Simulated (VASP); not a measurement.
TiAl3, 8 atoms in the cell. Symmetry: Amm2, No. 38, orthorhombic system. The conventional cell has a = 3.948 Å, b = 7.896 Å, c = 7.896 Å, α = 90.00°, β = 90.00°, γ = 90.00°. Within 4.0 Å of Ti (site symmetry m) lie 12 Al at 2.72 to 2.87 Å and 5 Ti at 3.73 to 3.95 Å. Al (site symmetry mm2) has 8 Al at 2.69 to 2.90 Å and 4 Ti at 2.72 Å within 3.5 Å. Within 3.5 Å of Al (site symmetry mm2) lie 8 Al at 2.69 to 2.90 Å and 4 Ti at 2.87 Å. Al (site symmetry m) has 8 Al at 2.69 to 2.90 Å and 4 Ti at 2.79 to 2.80 Å within 3.5 Å. Within 3.5 Å of Al (site symmetry mm2) lie 8 Al at 2.69 to 2.79 Å and 4 Ti at 2.77 to 2.82 Å. Al (site symmetry mm2) has 4 Ti at 2.77 to 2.82 Å and 14 Al at 2.79 to 4.09 Å within 4.1 Å.  This cell differs from its parent crystal: atoms displaced along several vibrational modes.

| Property | Result |
| --- | --- |
| Program | VASP 6.6.1 |
| Task | single point |
| Functional | PBEsol |
| Potentials or basis | VASP PAW PBE potentials, release 64 (Ti_sv, Al) |
| Cutoff | 520 eV |
| k mesh | 10 × 8 × 8 |
| Occupations | gaussian, width 0.15 eV |
| Spin | no spin polarisation |
| Dipole correction | no |
| Further INCAR settings | ALGO = Fast; EDIFF = 1e-06; NBANDS = 31 |

Potentials or basis: VASP PAW PBE potentials, release 64 (Ti_sv, Al).

Launch:

```bash
$ cat potpaw_PBE.64/Ti_sv/POTCAR potpaw_PBE.64/Al/POTCAR > POTCAR
$ mpirun -np 1 vasp_std > vasp.out
```

Hardware: 1 thread of AMD EPYC 7R13 Processor (Zen 3), on a shared host.

Q: How long does it take, and how much memory?

A: Run time: 23 min on 1 thread of AMD EPYC 7R13 Processor (Zen 3), on a shared host, peak memory 0.45 GiB. Counts: scf iterations 29, k points 126.
